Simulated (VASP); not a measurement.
## Zn18SbS17 (a cell with a defect): single point with PBE

Zn18SbS17 (a cell with a defect):

```
Zn Sb S
1.0
     5.71800    3.30129    0.00000
    -5.71800    3.30129    0.00000
     0.00000    0.00000   18.68999
Zn Sb S
18 1 17
Cartesian
  0.0000 0.0000 -0.1110
  -1.9060 3.3013 0.0136
  1.9060 3.3013 0.0136
  0.0000 0.0000 9.3618
  -1.9060 3.3013 9.3403
  1.9060 3.3013 9.3403
  0.0000 2.3447 3.1651
  3.6874 2.1289 3.1651
  -3.6874 2.1289 3.1651
  -3.8126 4.4014 12.4472
  0.0000 4.4024 12.4472
  -1.9054 1.1001 12.4472
  -3.8385 4.3864 6.2481
  0.0000 4.4323 6.2481
  -1.8795 1.0851 6.2481
  0.0000 2.2251 15.5456
  3.7910 2.1888 15.5456
  -3.7910 2.1888 15.5456
  0.0000 0.0000 2.3784
  -1.9060 3.3013 2.3279
  1.9060 3.3013 2.3279
  0.0000 0.0000 11.6838
  -1.9060 3.3013 11.6758
  1.9060 3.3013 11.6758
  0.0000 2.2442 5.5412
  3.7745 2.1792 5.5412
  -3.7745 2.1792 5.5412
  -3.8269 4.3931 14.7475
  0.0000 4.4189 14.7475
  -1.8911 1.0919 14.7475
  -3.8200 4.3971 8.6050
  0.0000 4.4109 8.6050
  -1.8980 1.0958 8.6050
  0.0000 2.2396 17.8250
  3.7784 2.1815 17.8250
  -3.7784 2.1815 17.8250
```

```
Program                : VASP 6.6.1
Task                   : single point
Functional             : PBE
Potentials or basis    : VASP PAW PBE potentials, release 64 (Zn, Sb, S)
Cutoff                 : 520 eV
k mesh                 : 3 × 3 × 1
Occupations            : fermi-dirac, width 0.01 eV
Spin                   : no spin polarisation
Dipole correction      : no
Charge                 : -1
Further INCAR settings : LREAL = Auto; ALGO = Normal; EDIFF = 1e-06; NBANDS = 186; NELECT = 324.0
```

```
Largest force : 0.023 eV/Å
```

Forces in eV/Å, atoms in the order of the input:
```
Zn   0.000  0.000  0.019
Zn   0.000  0.000 -0.023
Zn   0.000  0.000 -0.023
Zn   0.000  0.000  0.002
Zn   0.000  0.000 -0.007
Zn   0.000  0.000 -0.007
Zn   0.000 -0.009 -0.016
Zn   0.007  0.004 -0.016
Zn  -0.007  0.004 -0.016
Zn   0.004  0.002 -0.003
Zn   0.000 -0.004 -0.003
Zn  -0.004  0.002 -0.003
Zn  -0.002 -0.001 -0.002
Zn   0.000  0.002 -0.002
Zn   0.002 -0.001 -0.002
Zn   0.000  0.008 -0.005
Zn  -0.007 -0.004 -0.005
Zn   0.007 -0.004 -0.005
Sb   0.000  0.000  0.013
S    0.000  0.000  0.014
S    0.000  0.000  0.014
S    0.000  0.000  0.005
S    0.000  0.000  0.004
S    0.000  0.000  0.004
S    0.000 -0.002  0.009
S    0.002  0.001  0.009
S   -0.002  0.001  0.009
S    0.001  0.001  0.005
S    0.000 -0.001  0.005
S   -0.001  0.001  0.005
S    0.000  0.000 -0.001
S    0.000 -0.001 -0.001
S    0.000  0.000 -0.001
S    0.000  0.000  0.009
S    0.000  0.000  0.009
S    0.000  0.000  0.009
```

Levels at points of the mesh, in eV from the Fermi level:
```tsv
k point	band 158	band 159	band 160	band 161	band 162	band 163	band 164	band 165	band 166	band 167
(0.00, 0.00, 0.00)	-2.07	-2.07	-1.10	-0.29	-0.29	0.29	0.98	1.26	1.37	1.63
```

Run time: 66 s on 1 × NVIDIA H100 80GB with 1 thread of Intel Xeon 8481C, on a shared host, peak memory 1.6 GiB.

Caveat: the cell carries a net charge on a neutralising background, which shifts energy and pressure; the cell is charged against a uniform background, so pressure and absolute levels hang on convention; spin-orbit coupling is left out, which moves the levels of the heavy elements.
